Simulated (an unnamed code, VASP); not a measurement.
# Two plane-wave programs on BaF2

The input INCAR:

```
PREC = Accurate
ENCUT = 1350
EDIFF = 1E-6
ISMEAR = 0
SIGMA = 0.05
LREAL = F
LASPH = T
NELM = 120
ALGO = Normal
ISIF = 2
LWAVE = F
LCHARG = F
GGA = PE
NBANDS = 19
GGA_COMPAT = F
```

KPOINTS

```
Automatic mesh
0
Gamma
  6 6 6
```

The input POSCAR:

```
BaF2
1.0
    0.0000000000      3.0225487500      3.1000500000
    3.0225487500      0.0000000000      3.1000500000
    3.0225487500      3.0225487500      0.0000000000
Ba F
1 2
Direct
    0.0000000000      0.0000000000      0.0000000000
    0.2500000000      0.2500000000      0.2500000000
    0.7500000000      0.7500000000      0.7500000000
```

Input for the unnamed code:

```yaml
crystal:
  lattice:
    - [0.0, 3.02254875, 3.10005]
    - [3.02254875, 0.0, 3.10005]
    - [3.02254875, 3.02254875, 0.0]
  atoms:
    - { symbol: Ba, position: [0.0, 0.0, 0.0] }
    - { symbol: F, position: [0.25, 0.25, 0.25] }
    - { symbol: F, position: [0.75, 0.75, 0.75] }
basis:
  ecutwfc: 420
kpoints:
  mp_grid: { grid: [6, 6, 6] }
hamiltonian:
  xc: pbe
scf:
  occupations: { method: gaussian, width: 0.05 }
output:
  forces: true
  stress: true
  eigenvalues: true
  write_density: true
  write_potential: true
  elf: true
  volumetric_format: npy
```

Change from the starting cell: strain -0.025 along x and y, +0.000 along z, atoms carried along.

Alike in both runs: task single point; functional PBE; k mesh 6 × 6 × 6; occupations gaussian, width 0.05 eV; no spin polarisation.

```csv
,VASP,unnamed code
version,VASP 6.6.1,unnamed code
potentials or method,"VASP PAW PBE potentials, release 64 (Ba_sv, F_h), cutoff 1350 eV","scalar-relativistic, plane waves, PAW"
valence electrons in the cell,24,24
```

VASP gave:

- gap on the k mesh at the Fermi level (eV): 6.99
- least direct gap on the mesh (eV): 7.06
- pressure (GPa): 5.9
- traceless stress, the component that is largest in VASP (GPa): -0.79

Q: Estimate the unnamed code's values.

A: gap on the k mesh at the Fermi level (eV): 7.06; least direct gap on the mesh (eV): 7.15; pressure (GPa): 4.7; traceless stress, the component that is largest in VASP (GPa): -0.82.

With one functional, cell and mesh, what is left measures potentials, basis and numerics.

Spin-orbit coupling is off throughout.

Time and hardware:

- unnamed code: 2.3 s of wall time on 1 thread of an Intel Xeon Platinum 8259CL (Skylake/Cascade Lake), started by `dft run input.yaml --threads 1 --pin off --max-ram 2560MiB --backend cpu --events-out ev --progress --plain --runs-dir out`.

Each run was timed once on a shared host, so it is rough. A run may also have computed things that aren't shown. The unnamed code was a development build. These times show the scale of the cost.
